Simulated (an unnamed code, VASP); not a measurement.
**Bi2Se3 in VASP and in the unnamed code**

```
CELL_PARAMETERS angstrom
2.04132 1.17855 10.95573
-2.04132 1.17855 10.95573
0.00000 -2.35711 10.95573
ATOMIC_POSITIONS crystal
Bi 0.39559 0.39559 0.39559
Bi 0.60441 0.60441 0.60441
Se 0.00000 0.00000 0.00000
Se 0.22103 0.22103 0.22103
Se 0.77897 0.77897 0.77897
```

Change from the starting cell: strain -0.025 along x and y, +0.050 along z, atoms carried along.

Alike in both runs: task single point; functional PBE; k mesh 6 × 6 × 6; occupations gaussian, width 0.05 eV; no spin polarisation.

|  | VASP | unnamed code |
| --- | --- | --- |
| version | VASP 6.6.1 | unnamed code |
| potentials or method | VASP PAW PBE potentials, release 64 (Bi_d, Se) | scalar-relativistic, plane waves, PAW |
| plane-wave cutoff (eV) | 520 | 420 |
| valence electrons in the cell | 48 | 78 |

|  | VASP | unnamed code | unnamed code less VASP |
| --- | --- | --- | --- |
| gap on the k mesh at the Fermi level (eV) | 0.97 | 0.97 | -0.001 |
| least direct gap on the mesh (eV) | 0.97 | 0.97 | -0.001 |
| pressure (GPa) | 0.2 | 0.2 | -0.01 |
| traceless stress, the component that is largest in VASP (GPa) | -2.00 | -2.01 | -0.006 |
| rms of the force components (eV/Å) | 0.078 | 0.081 | +0.0031 |

Atom by atom the forces differ by 0.005 eV/Å (rms over components). The functional is the same, so the differences come from potentials, cutoffs and numerics. VASP's potentials hold 48 valence electrons a cell and the unnamed code's 78, so a difference there can come from the potentials and not from the codes.

Spin-orbit coupling is off throughout.

Run times:

|  | VASP | unnamed code |
| --- | --- | --- |
| wall time | not given | 3.7 s |
| run on | 1 core | 2 threads |
| processor | Intel Xeon 8259CL | Intel Xeon 6975P-C (Granite Rapids) |
| launch command | `mpirun -np 1 vasp_std > vasp.out` | `dft run input.yaml --threads 2 --pin off --max-ram 5120MiB --backend cpu --events-out ev --progress --plain --runs-dir out` |

Each run was timed once on a host shared with other jobs, which can slow it. A time includes anything else that the run computed. The unnamed code was a development build. These times show the scale of the cost.
